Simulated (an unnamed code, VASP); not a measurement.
One calculation of Al2Cu3, two programs

File INCAR:

```
SYSTEM = Al2Cu3
ALGO = Normal ; EDIFF = 1E-6
ENCUT = 520 ; GGA = PE
ISIF = 2 ; ISMEAR = 0
LASPH = .TRUE. ; LCHARG = .TRUE.
LELF = .TRUE. ; LREAL = .FALSE.
LVHAR = .TRUE. ; LWAVE = .FALSE.
NBANDS = 28 ; NELM = 100
PREC = Accurate ; SIGMA = 0.1
```

The input KPOINTS:

```
k-points
0
G
  6 6 6
  0 0 0
```

The input POSCAR:

```
Al2Cu3
1.0
    2.0839598000      1.2031748000      4.3319789000
   -2.0839598000      1.2031748000      4.3319789000
    0.0000000000     -2.4063495000      4.3319789000
Al Cu
2 3
Direct
    0.8969960000      0.8969960000      0.8969960000
    0.1030040000      0.1030040000      0.1030040000
    0.3014440000      0.3014440000      0.3014440000
    0.6985560000      0.6985560000      0.6985560000
    0.5000000000      0.5000000000      0.5000000000
```

Input for the unnamed code:

```yaml
crystal:
  lattice:
    - [2.0839598, 1.2031748, 4.3319789]
    - [-2.0839598, 1.2031748, 4.3319789]
    - [0.0, -2.4063495, 4.3319789]
  atoms:
    - { symbol: Al, position: [0.896996, 0.896996, 0.896996] }
    - { symbol: Al, position: [0.103004, 0.103004, 0.103004] }
    - { symbol: Cu, position: [0.301444, 0.301444, 0.301444] }
    - { symbol: Cu, position: [0.698556, 0.698556, 0.698556] }
    - { symbol: Cu, position: [0.5, 0.5, 0.5] }
basis:
  ecutwfc: 420
kpoints:
  mp_grid: { grid: [6, 6, 6] }
hamiltonian:
  xc: pbe
scf:
  occupations: { method: gaussian, width: 0.1 }
  lower_state_search: "off"
output:
  forces: true
  stress: true
  eigenvalues: true
```

Alike in both runs: task single point; functional PBE; k mesh 6 × 6 × 6; occupations gaussian, width 0.1 eV; no spin polarisation.

|  | VASP | unnamed code |
| --- | --- | --- |
| version | VASP 6.6.1 | unnamed code |
| potentials or method | VASP PAW PBE potentials, release 64 (Al, Cu) | scalar-relativistic, plane waves, PAW |
| plane-wave cutoff (eV) | 520 | 420 |
| valence electrons in the cell | 39 | 63 |

```csv
,VASP,unnamed code,unnamed code less VASP
gap on the k mesh at the Fermi level (eV),none,none,-
pressure (GPa),0.4,-0.2,-0.52
rms of the force components (eV/Å),0.004,0.004,+0.0007
```

Atom by atom the forces differ by 0.001 eV/Å (rms over components). A gap of «none» marks a metal or a gap that the smearing closes. With one functional, cell and mesh, what is left measures potentials, basis and numerics. VASP's potentials hold 39 valence electrons a cell and the unnamed code's 63, so a difference there can come from the potentials and not from the codes.

Time and hardware:

|  | unnamed code | VASP |
| --- | --- | --- |
| wall time | 2.1 s | not given |
| run on | 1 thread | 1 core |
| processor | Intel Xeon Gold 6455B (Sapphire Rapids) | Intel Xeon Platinum 8488C (Sapphire Rapids) |
| launch command | `dft run input.yaml --threads 1 --pin off --max-ram 3072MiB --backend cpu --events-out ev --progress --plain --runs-dir out` | `mpirun -np 1 vasp_std > vasp.out` |

Each time is that of a single run on a shared host, so it is rough. A run may also have computed things that aren't shown. The unnamed code was a development build.
